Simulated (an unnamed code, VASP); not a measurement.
## One calculation of ZnF2, two programs

Contents of INCAR:

```
SYSTEM = ZnF2
  ALGO = Normal
  EDIFF = 1E-8
  ENCUT = 520
  GGA = PE
  ISIF = 2
  ISMEAR = -1
  LASPH = .TRUE.
  LCHARG = .FALSE.
  LEFG = .TRUE.
  LREAL = .FALSE.
  LWAVE = .FALSE.
  NBANDS = 64
  NELM = 100
  PREC = Accurate
  SIGMA = 0.02
```

File KPOINTS:

```
k-points
0
G
  5 4 5
  0 0 0
```

Contents of POSCAR:

```
ZnF2
1.0
    4.6813470700      0.0000000000      0.0000000000
    0.0000000000      5.6562405300      0.0000000000
    0.0000000000      0.0000000000      5.1428861600
Zn F
4 8
Direct
    0.5000000000      0.6626279900      0.7500000000
    0.0000000000      0.8373720100      0.2500000000
    0.5000000000      0.3373720100      0.2500000000
    0.0000000000      0.1626279900      0.7500000000
    0.7314807500      0.6114703800      0.0805866800
    0.2314807500      0.8885296200      0.9194133200
    0.7685192500      0.8885296200      0.5805866800
    0.2685192500      0.6114703800      0.4194133200
    0.7314807500      0.3885296200      0.5805866800
    0.2314807500      0.1114703800      0.4194133200
    0.7685192500      0.1114703800      0.0805866800
    0.2685192500      0.3885296200      0.9194133200
```

Input for the unnamed code:

```yaml
crystal:
  lattice:
    - [4.68134707, 0.0, 0.0]
    - [0.0, 5.65624053, 0.0]
    - [0.0, 0.0, 5.14288616]
  atoms:
    - { symbol: Zn, position: [0.5, 0.66262799, 0.75] }
    - { symbol: Zn, position: [0.0, 0.83737201, 0.25] }
    - { symbol: Zn, position: [0.5, 0.33737201, 0.25] }
    - { symbol: Zn, position: [0.0, 0.16262799, 0.75] }
    - { symbol: F, position: [0.73148075, 0.61147038, 0.08058668] }
    - { symbol: F, position: [0.23148075, 0.88852962, 0.91941332] }
    - { symbol: F, position: [0.76851925, 0.88852962, 0.58058668] }
    - { symbol: F, position: [0.26851925, 0.61147038, 0.41941332] }
    - { symbol: F, position: [0.73148075, 0.38852962, 0.58058668] }
    - { symbol: F, position: [0.23148075, 0.11147038, 0.41941332] }
    - { symbol: F, position: [0.76851925, 0.11147038, 0.08058668] }
    - { symbol: F, position: [0.26851925, 0.38852962, 0.91941332] }
kpoints:
  mp_grid: { grid: [5, 4, 5] }
scf:
  occupations: { method: fermi_dirac, width: 0.02 }
hamiltonian:
  xc: pbe
  pseudopotentials: { kind: paw }
output:
  forces: true
  stress: true
  populations: true
  efg: { quadrupole_moments_barn: { Zn: 0.122 }, contact_densities: true }
```

Alike in both runs: task electric field gradients; functional PBE; k mesh 5 × 4 × 5; occupations fermi-dirac, width 0.02 eV; no spin polarisation.

|  | VASP | unnamed code |
| --- | --- | --- |
| version | VASP 6.6.1 | unnamed code |
| potentials or method | VASP PAW PBE potentials, release 64 (Zn, F) | plane-wave PAW, scalar-relativistic |
| plane-wave cutoff (eV) | 520 | 420 |
| valence electrons in the cell | 104 | 104 |

The unnamed code gave:

- gap on the k mesh at the Fermi level (eV): 3.71
- pressure (GPa): 6.2
- traceless stress, the component that is largest in VASP (GPa): -0.28
- rms of the force components (eV/Å): 0.031
- size of Vzz on the site where it differs most (V/Å²): 87.0

Question: Which values does VASP return?

Answer: gap on the k mesh at the Fermi level (eV): 3.64; pressure (GPa): 6.9; traceless stress, the component that is largest in VASP (GPa): -0.31; rms of the force components (eV/Å): 0.036; size of Vzz on the site where it differs most (V/Å²): 87.7.

Atom by atom the forces differ by 0.009 eV/Å (rms over components).

Time and hardware:

|  | unnamed code | VASP |
| --- | --- | --- |
| wall time | 17 s | not given |
| run on | 1 thread | 1 core |
| processor | AMD EPYC 7R43 (Zen 3) | Intel Xeon Platinum 8488C (Sapphire Rapids) |
| launch command | `dft run input.yaml --threads 1 --pin off --max-ram 2560MiB --backend cpu --events-out ev --progress --plain --runs-dir out` | `mpirun -np 1 vasp_std > vasp.out` |

Each run was timed once on a host shared with other jobs, which can slow it. A run may also have computed things that aren't shown. The unnamed code was a development build. These times show the scale of the cost.
